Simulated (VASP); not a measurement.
Here is a VASP 6.6.1 calculation.

INCAR

```
PREC = Accurate
ENCUT = 500
EDIFF = 1E-6
ISMEAR = -1
SIGMA = 0.15
LREAL = F
LASPH = T
NELM = 200
ALGO = Normal
ISIF = 2
LWAVE = F
LCHARG = F
MAGMOM = 0 0 0 0 0 0 0 0 0
LORBIT = 11
LSORBIT = T
GGA_COMPAT = F
LORBMOM = T
LMAXMIX = 4
GGA = PE
NBANDS = 37
```

KPOINTS

```
regular mesh
0
Gamma
  3 3 1
```

File POSCAR:

```
AlPtAu
1.0
    3.3033570000      0.0715860000     -0.0655030000
   -1.5896840000      3.0411140000      0.0547830000
   -0.1069660000      0.0415430000      5.3635150000
Al Au Pt
1 1 1
Direct
    0.4661050000      0.2641560000      0.3103810000
    0.7550090000      0.9029780000      0.5601520000
    1.1157310000      0.5812130000      1.0565880000
```

Potentials or basis: VASP PAW PBE potentials, release 64 (Al, Au, Pt).

Run with:

```sh
$ cat potpaw_PBE.64/Al/POTCAR potpaw_PBE.64/Au/POTCAR potpaw_PBE.64/Pt/POTCAR > POTCAR
$ mpirun -np 1 vasp_ncl > vasp.out
```

(1) Predict the largest force.

(2) Predict the pressure.

(3) Predict the net moment.

## Answers

(1) 4.156 eV/Å.

(2) 15.6 GPa.

(3) 0.00 μB per cell.

Caveat: the k points lie up to 1.17 Å⁻¹ apart, too coarse for converged energies, forces and pressures; forces of over 1 eV/Å act on the atoms, so gaps and moduli don't describe the material at rest.

Cost: the PBE single point with spin-orbit coupling behind this (3 atoms in its input) took 94 s of wall time on one MPI rank of Intel Xeon 8259CL. The host was shared, so the time is rough.
